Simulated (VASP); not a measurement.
# NbH2 (R3m) in VASP: further runs, part 4 of 4

VASP 6.6.1. The steps go on from the part before.

## Step 7: Electric field gradients, r2SCAN

POSCAR

```
NbH2
1.0
    0.0000000000      2.2815000000      2.2815000000
    2.2815000000      0.0000000000      2.2815000000
    2.2815000000      2.2815000000      0.0000000000
Nb H
1 2
Direct
    0.0375000000     -0.0125000000     -0.0125000000
    0.2125000000      0.2625000000      0.2625000000
    0.7500000000      0.7500000000      0.7500000000
```

INCAR.step1

```
PREC = Accurate
ENCUT = 440
ISMEAR = -1
SIGMA = 0.05
LREAL = False
LASPH = True
NELM = 120
NBANDS = 14
GGA = PE
ALGO = Normal
EDIFF = 1E-5
LWAVE = True
LCHARG = False
GGA_COMPAT = False
```

INCAR.step2

```
PREC = Accurate
ENCUT = 440
EDIFF = 1E-8
ISMEAR = -1
SIGMA = 0.05
LREAL = False
LASPH = True
NELM = 120
ALGO = Normal
ISIF = 2
LWAVE = False
LCHARG = False
METAGGA = R2SCAN
LMIXTAU = True
LEFG = True
NBANDS = 14
ISTART = 1
GGA_COMPAT = False
```

KPOINTS

```
Automatic mesh
0
Gamma
  11 11 11
```

Potentials or basis: VASP PAW PBE potentials, release 64 (Nb_sv, H).

Run with:

```sh
cat potpaw_PBE.64/Nb_sv/POTCAR potpaw_PBE.64/H/POTCAR > POTCAR
cp INCAR.step1 INCAR
mpirun -np 1 vasp_std > vasp.out
cp INCAR.step2 INCAR
mpirun -np 1 vasp_std > vasp.out
```

OUTCAR:

```text
PREC = Accurate
   ENCUT = 440
   EDIFF = 1E-8
   ISMEAR = -1
   LREAL = False
   LASPH = True
   NELM = 120
   ISIF = 2
   METAGGA = R2SCAN
   ISTART = 1

 ion  position               nearest neighbor table
   1  0.038  0.987  0.987-   3 1.88   2 1.92   2 1.92   2 1.92
   2  0.212  0.263  0.263-   1 1.92   1 1.92   1 1.92
   3  0.750  0.750  0.750-   1 1.88

  LATTYP: Found a face centered cubic cell.
 ALAT       =     4.5630000000

  Lattice vectors:

 A1 = (   0.0000000000,   2.2815000000,   2.2815000000)
 A2 = (   2.2815000000,   0.0000000000,   2.2815000000)
 A3 = (   2.2815000000,   2.2815000000,   0.0000000000)

Analysis of symmetry for initial positions (statically):
=====================================================================
 Subroutine PRICEL returns:
 Original cell was already a primitive cell.

 Routine SETGRP: Setting up the symmetry group for a
[... 604 lines left out ...]
     2.281500000  2.281500000  0.000000000     0.219154065  0.219154065 -0.219154065

 POSITION                                       TOTAL-FORCE (eV/Angst)
 -----------------------------------------------------------------------------------
      4.50596      2.33854      2.33854         0.595529     -0.595529     -0.595529
      1.19779      1.08371      1.08371        -0.344002      0.344002      0.344002
      3.42225      3.42225      3.42225        -0.251527      0.251527      0.251527
 -----------------------------------------------------------------------------------
    total drift:                                0.000402     -0.000401     -0.000401

  FREE ENERGIE OF THE ION-ELECTRON SYSTEM (eV)
  ---------------------------------------------------
  free  energy   TOTEN  =       -32.4843680873 eV

  energy  without entropy=      -32.4762582710  energy(sigma->0) =      -32.48031318

 Electric field gradients (V/A^2)
---------------------------------------------------------------------
 ion       V_xx      V_yy      V_zz      V_xy      V_xz      V_yz
---------------------------------------------------------------------
   1      -0.000     0.000     0.000    -7.564    -7.564     7.563
   2       0.000    -0.000    -0.000     2.603     2.603    -2.604
   3       0.000    -0.000    -0.000    -1.576    -1.576     1.573
---------------------------------------------------------------------

 Electric field gradients after diagonalization (V/A^2)
 (convention: |V_zz| > |V_xx| > |V_yy|)
----------------------------------------------------------------------
 ion       V_xx      V_yy      V_zz     asymmetry (V_yy - V_xx)/ V_zz
----------------------------------------------------------------------
   1      -7.564    -7.563    15.127       0.000
   2       2.604     2.602    -5.206       0.000
   3      -1.577    -1.573     3.150       0.001
----------------------------------------------------------------------

           NMR quadrupolar parameters

 Cq : quadrupolar parameter    Cq=e*Q*V_zz/h
 eta: asymmetry parameters     (V_yy - V_xx)/ V_zz
 Q  : nuclear electric quadrupole moment in mb (millibarn)
----------------------------------------------------------------------
 ion       Cq(MHz)       eta       Q (mb)
----------------------------------------------------------------------
   1       0.037       0.000       1.000
   2      -0.013       0.000       1.000
   3       0.008       0.001       1.000
----------------------------------------------------------------------
```

Wall time 82 s (1 thread of Intel Xeon 6975P-C (Granite Rapids), shared host); peak memory 0.17 GiB.

What came out:

```yaml
Free_energy: -32.4844 eV
Pressure: -1.3 GPa
Largest_force: 1.031 eV/Å
Band_gap_on_the_k_mesh: zero (an odd number of electrons rules out a gap without spin polarisation)
Largest_electric_field_gradient_by_atom: Nb +15.1; H -5.2, +3.1 V/Å²
```

Forces in eV/Å, atoms in the order of the input:
```
Nb   0.596 -0.596 -0.596
H   -0.344  0.344  0.344
H   -0.252  0.252  0.252
```

Electric field gradients, principal values (V/Å²):
```tsv
atom	least	middle	greatest (by size)
1 Nb	-7.563	-7.564	15.127
2 H	2.602	2.604	-5.206
3 H	-1.573	-1.577	3.150
```

Caveat: without QUAD_EFG the Cq values of the log hold for a quadrupole moment of 1 mb, not for the nuclei; the PAW data sets were made with another functional, which shifts forces and pressure a little.

## Step 8: Overview

| cell | smearing | gap on the mesh (eV) | pressure (GPa) | largest force (eV/Å) |
| --- | --- | --- | --- | --- |
| as given, atomic positions A | fermi-dirac 0.05 eV | none | -1.3 | 1.03 |
| as given, atomic positions B | fermi-dirac 0.05 eV | none | 5.1 | 4.16 |
| as given, atomic positions C | fermi-dirac 0.05 eV | none | 12.8 | 7.20 |
| as given, atomic positions D | fermi-dirac 0.05 eV | none | 24.0 | 11.65 |
| as given, atomic positions A | methfessel-paxton 0.001 eV | none | -1.3 | 1.03 |

Alike in all rows: task electric field gradients; level r2SCAN; potentials or basis VASP PAW PBE potentials, release 64 (Nb_sv, H); no spin polarisation; k mesh 11 × 11 × 11; cutoff (eV) 440.

Caveats: the PAW data sets were made with another functional, which shifts forces and pressure a little; the cell stands under pressure (at least some runs).

Absolute energies hang on the potentials; compare differences alone.
